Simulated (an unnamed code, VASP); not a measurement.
## Two plane-wave programs on ZrS2

The input INCAR:

```
PREC = Accurate
ENCUT = 500
EDIFF = 1E-6
ISMEAR = 0
SIGMA = 0.05
LREAL = False
LASPH = True
NELM = 120
ALGO = Normal
ISIF = 2
LWAVE = False
LCHARG = False
GGA = PE
IVDW = 12
NBANDS = 19
GGA_COMPAT = False
```

Contents of KPOINTS:

```
Automatic mesh
0
Gamma
  12 12 6
```

Contents of POSCAR:

```
ZrS2
1.0
    3.4532687446      0.0000000000      0.0000000000
   -1.7266343723      3.1480194304      0.0000000000
    0.0000000000      0.0000000000      5.7227453969
Zr S
1 2
Direct
    0.0000000000      0.0000000000      0.0000000000
    0.3333333333      0.6666666667      0.2552453888
    0.6666666667      0.3333333333      0.7447546112
```

Input for the unnamed code:

```yaml
crystal:
  lattice:
    - [3.4532687446, 0.0, 0.0]
    - [-1.7266343723, 3.1480194304, 0.0]
    - [0.0, 0.0, 5.7227453969]
  atoms:
    - { symbol: Zr, position: [0.0, 0.0, 0.0] }
    - { symbol: S, position: [0.3333333333, 0.6666666667, 0.2552453888] }
    - { symbol: S, position: [0.6666666667, 0.3333333333, 0.7447546112] }
basis:
  ecutwfc: 420
kpoints:
  mp_grid: { grid: [12, 12, 6] }
hamiltonian:
  xc: pbe
  dispersion: d3bj
scf:
  occupations: { method: gaussian, width: 0.05 }
output:
  forces: true
  stress: true
  eigenvalues: true
```

Change from the starting cell: strain -0.0500 x Voigt [1, 0, 0, 0, 0, 0], atoms carried along.

Alike in both runs: task single point; functional PBE; dispersion D3(BJ); k mesh 12 × 12 × 6; occupations gaussian, width 0.05 eV; no spin polarisation.

|  | VASP | unnamed code |
| --- | --- | --- |
| version | VASP 6.6.1 | unnamed code |
| potentials or method | VASP PAW PBE potentials, release 64 (Zr_sv, S) | scalar-relativistic, plane waves, PAW |
| plane-wave cutoff (eV) | 500 | 420 |
| valence electrons in the cell | 24 | 24 |

|  | VASP | unnamed code | unnamed code less VASP |
| --- | --- | --- | --- |
| gap on the k mesh at the Fermi level (eV) | 0.42 | 0.42 | +0.001 |
| least direct gap on the mesh (eV) | 1.17 | 1.17 | +0.002 |
| pressure (GPa) | 6.0 | 6.0 | +0.03 |
| traceless stress, the component that is largest in VASP (GPa) | 4.83 | 4.85 | +0.017 |
| rms of the force components (eV/Å) | 0.290 | 0.287 | -0.0029 |

Atom by atom the forces differ by 0.003 eV/Å (rms over components).

How long it took:

- unnamed code: 16 s of wall time on 1 thread of an AMD EPYC 7R43 (Zen 3), started by `dft run input.yaml --threads 1 --pin off --max-ram 2560MiB --backend cpu --events-out ev --progress --plain --runs-dir out`.

Each time is that of a single run on a shared host, so it is rough. A run may also have computed things that aren't shown. The unnamed code was a development build. These times show the scale of the cost.
